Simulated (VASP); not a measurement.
The system is In3Sb.

```
CELL_PARAMETERS angstrom
4.84000 0.00000 0.00000
0.00000 4.84000 0.00000
0.00000 0.00000 4.84000
ATOMIC_POSITIONS crystal
Sb 0.00000 0.00000 0.00000
In 0.00000 0.50000 0.50000
In 0.50000 0.00000 0.50000
In 0.50000 0.50000 0.00000
```

- Program: VASP 6.6.1
- Task: relaxation of cell and atoms
- Functional: PBEsol
- Potentials or basis: VASP PAW PBE potentials, release 64 (Sb, In_d)
- Cutoff: 500 eV
- k mesh: 3 × 3 × 3
- Occupations: fermi-dirac, width 0.01 eV
- Spin: no spin polarisation

At the start: pressure -1.7 GPa; volume 28.34 Å³/atom.

Problem. How do energy, volume and symmetry change on relaxing?

Solution. Over 4 steps the energy falls by 8.4 meV/atom and the volume is 26.71 Å³/atom (-5.8 %); space group Pm-3m (No. 221, to 0.1 Å) before and after.

Step by step:
| step | energy change (eV) | largest force (eV/Å) | pressure (GPa) | volume (Å³) |
| --- | --- | --- | --- | --- |
| 1 | 0.0000 | 0.0000 | -1.69 | 113.38 |
| 2 | -0.0305 | 0.0000 | -0.46 | 108.55 |
| 3 | -0.0302 | 0.0000 | 0.61 | 104.67 |
| 4 | -0.0335 | 0.0000 | -0.09 | 106.84 |

Final structure:
```
Sb In
1.0
     4.74507    0.00000    0.00000
     0.00000    4.74507    0.00000
     0.00000    0.00000    4.74507
Sb In
1 3
Direct
  0.00000 0.00000 0.00000
  0.00000 0.50000 0.50000
  0.50000 0.00000 0.50000
  0.50000 0.50000 0.00000
```

Caveat: the k points lie up to 0.44 Å⁻¹ apart in the final cell, too coarse for converged energies and pressures of a metal; the PAW data sets were made with another functional, which shifts forces and pressure a little.

The PBEsol cell relaxation behind this (4 atoms in its input) took 48 s of wall time on one MPI rank of Intel Xeon 8481C. The command was `mpirun -np 1 vasp_std > vasp.out`. The host was shared with other jobs.
